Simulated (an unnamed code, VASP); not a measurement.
# Rh in VASP and in the unnamed code

Contents of POSCAR:

```
Rh
1.0
    2.4873517302      0.0000000000      0.0000000000
   -1.2436758651      2.1541097865      0.0000000000
    0.0000000000      0.0000000000      4.1746725299
Rh
2
Direct
    0.6666666667      0.3333333333      0.7500000000
    0.3333333333      0.6666666667      0.2500000000
```

INCAR.step1

```
SYSTEM = Rh
ALGO     = Normal         ! electronic algorithm
EDIFF    = 1E-4           ! SCF threshold, eV
ENCUT    = 520            ! plane-wave cutoff, eV
GGA      = PE             ! functional
ISMEAR   = 0              ! smearing method
LASPH    = .True.         ! aspherical terms in the spheres
LCHARG   = .False.        ! write CHGCAR
LREAL    = .False.        ! projectors in reciprocal space
LWAVE    = .True.         ! write WAVECAR
NBANDS   = 22             ! bands
NELM     = 80             ! most SCF steps
PREC     = Accurate       ! precision mode
SIGMA    = 0.15           ! smearing width, eV
```

The input INCAR.step2:

```
SYSTEM = Rh
ALGO     = Normal         ! electronic algorithm
EDIFF    = 1E-6           ! SCF threshold, eV
ENCUT    = 520            ! plane-wave cutoff, eV
ISIF     = 2              ! what is computed and relaxed
ISMEAR   = 0              ! smearing method
ISTART   = 1            
LASPH    = .True.         ! aspherical terms in the spheres
LCHARG   = .False.        ! write CHGCAR
LMIXTAU  = .True.       
LREAL    = .False.        ! projectors in reciprocal space
LWAVE    = .False.        ! write WAVECAR
METAGGA  = R2SCAN         ! meta-GGA
NBANDS   = 22             ! bands
NELM     = 80             ! most SCF steps
PREC     = Accurate       ! precision mode
SIGMA    = 0.15           ! smearing width, eV
```

File KPOINTS:

```
k-points
0
Gamma
  24 24 14
  0 0 0
```

Input for the unnamed code:

```yaml
crystal:
  lattice:
    - [2.4873517302, 0.0, 0.0]
    - [-1.2436758651, 2.1541097865, 0.0]
    - [0.0, 0.0, 4.1746725299]
  atoms:
    - { symbol: Rh, position: [0.6666666667, 0.3333333333, 0.75] }
    - { symbol: Rh, position: [0.3333333333, 0.6666666667, 0.25] }
basis:
  ecutwfc: 500
kpoints:
  mp_grid: { grid: [24, 24, 14] }
hamiltonian:
  xc: r2scan
scf:
  occupations: { method: gaussian, width: 0.15 }
output:
  forces: true
  stress: true
  eigenvalues: true
```

Change from the starting cell: strain -0.080 along x and y, -0.040 along z, atoms carried along.

Alike in both runs: task single point; functional r2SCAN; k mesh 24 × 24 × 14; occupations gaussian, width 0.15 eV; no spin polarisation.

```csv
,VASP,unnamed code
version,VASP 6.6.1,unnamed code
potentials or method,"VASP PAW PBE potentials, release 64 (Rh_pv)","scalar-relativistic, plane waves, PAW"
plane-wave cutoff (eV),520,500
valence electrons in the cell,30,34
```

The unnamed code gave:

```
gap on the k mesh at the Fermi level (eV)                     : none
pressure (GPa)                                                : 98.7
traceless stress, the component that is largest in VASP (GPa) : -14.48
```

Problem. Estimate VASP's values.

Solution. gap on the k mesh at the Fermi level (eV): none; pressure (GPa): 101.7; traceless stress, the component that is largest in VASP (GPa): -14.67.

VASP's potentials were made for PBE, not for r2SCAN. A gap of «none» marks a metal or a gap that the smearing closes. Both programs put the cell under a high pressure, so it lies far from rest at this level. VASP's potentials hold 30 valence electrons a cell and the unnamed code's 34, so a difference there can come from the potentials and not from the codes.

Noted on VASP's run: the cell as given lies far from equilibrium.

Run times:

|  | VASP | unnamed code |
| --- | --- | --- |
| wall time | not given | 6.3 s |
| run on | 1 core | 2 threads |
| processor | Intel Xeon 6975P-C (Granite Rapids) | Intel Xeon 6975P-C (Granite Rapids) |
| launch command | `mpirun -np 1 vasp_std > vasp.out` | `dft run input.yaml --threads 2 --pin off --max-ram 5120MiB --backend cpu --events-out ev --progress --plain --runs-dir out` |

Each time is that of a single run on a shared host, so it is rough. A time includes anything else that the run computed. The unnamed code was a development build. These times show the scale of the cost.
